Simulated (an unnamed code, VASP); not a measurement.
# One calculation of Mn2B2S, two programs

Contents of INCAR:

```
SYSTEM = Mn2B2S
ALGO     = Fast           ! electronic algorithm
EDIFF    = 1E-6           ! SCF threshold, eV
EDIFFG   = -0.01          ! ionic threshold
ENCUT    = 600            ! plane-wave cutoff, eV
GGA      = PE             ! functional
IBRION   = 2              ! ionic algorithm
ISIF     = 3              ! what is computed and relaxed
ISMEAR   = 0              ! smearing method
LASPH    = .TRUE.         ! aspherical terms in the spheres
LCHARG   = .FALSE.        ! write CHGCAR
LREAL    = .FALSE.        ! projectors in reciprocal space
LWAVE    = .FALSE.        ! write WAVECAR
NELM     = 60             ! most SCF steps
NSW      = 100            ! ionic steps
PREC     = Accurate       ! precision mode
SIGMA    = 0.1            ! smearing width, eV
```

File KPOINTS:

```
k-points
0
G
  12 12 8
  0 0 0
```

Contents of POSCAR:

```
Mn2B2S
1.0
    3.4145954726      0.0000000000      0.0000000000
   -1.7072977363      2.9571264229      0.0000000000
    0.0000000000      0.0000000000      5.3920691219
Mn B S
2 2 1
Direct
    0.3333333333      0.6666666667      0.6774167281
    0.6666666667      0.3333333333      0.3225832719
    0.6666666667      0.3333333333      0.6795754538
    0.3333333333      0.6666666667      0.3204245462
    0.0000000000      0.0000000000      0.0000000000
```

Input for the unnamed code:

```yaml
crystal:
  lattice:
    - [3.4145954726, 0.0, 0.0]
    - [-1.7072977363, 2.9571264229, 0.0]
    - [0.0, 0.0, 5.3920691219]
  atoms:
    - { symbol: Mn, position: [0.3333333333, 0.6666666667, 0.6774167281] }
    - { symbol: Mn, position: [0.6666666667, 0.3333333333, 0.3225832719] }
    - { symbol: B, position: [0.6666666667, 0.3333333333, 0.6795754538] }
    - { symbol: B, position: [0.3333333333, 0.6666666667, 0.3204245462] }
    - { symbol: S, position: [0.0, 0.0, 0.0] }
basis:
  ecutwfc: 420
kpoints:
  mp_grid: { grid: [12, 12, 8] }
hamiltonian:
  xc: pbe
scf:
  occupations: { method: gaussian, width: 0.1 }
output:
  forces: true
  stress: true
  eigenvalues: true
relax:
  adjacent_minimum: "off"
  f_tol: 0.01
  max_steps: 80
  cell: { stress_tol: 0.05 }
```

Change from the starting cell: species swapped into the CaMn2P2 type (P-3m1, No. 164).

Alike in both runs: task relaxation of cell and atoms; functional PBE; k mesh 12 × 12 × 8; occupations gaussian, width 0.1 eV; no spin polarisation.

```csv
,VASP,unnamed code
version,VASP 6.6.1,unnamed code
potentials or method,"VASP PAW PBE potentials, release 64 (Mn_pv, B, S)","scalar-relativistic, plane waves, PAW"
plane-wave cutoff (eV),600,420
valence electrons in the cell,38,42
```

```tsv
	VASP	unnamed code	unnamed code less VASP
gap on the k mesh at the Fermi level, each at its own relaxed structure (eV)	none	none	-
relaxed volume (Å³/atom)	10.89	10.89	+0.003
relaxed length of the cell vector where the two differ most in proportion (Å)	5.392	5.394	+0.0025
```

A gap of «none» marks a metal or a gap that the smearing closes. VASP's potentials hold 38 valence electrons a cell and the unnamed code's 42, so a difference there can come from the potentials and not from the codes.

Cost of the runs:

|  | unnamed code | VASP |
| --- | --- | --- |
| wall time | 46 s | not given |
| run on | 1 thread | 1 core |
| processor | AMD EPYC 7R43 (Zen 3) | virtual AMD Turin |
| launch command | `dft run input.yaml --threads 1 --pin off --max-ram 2560MiB --backend cpu --events-out ev --progress --plain --runs-dir out` | `mpirun -np 1 vasp_std > vasp.out` |

Each time is that of a single run on a host shared with other jobs, which can slow it. The unnamed code's time covers its whole relaxation, of 4 steps. The unnamed code was a development build.
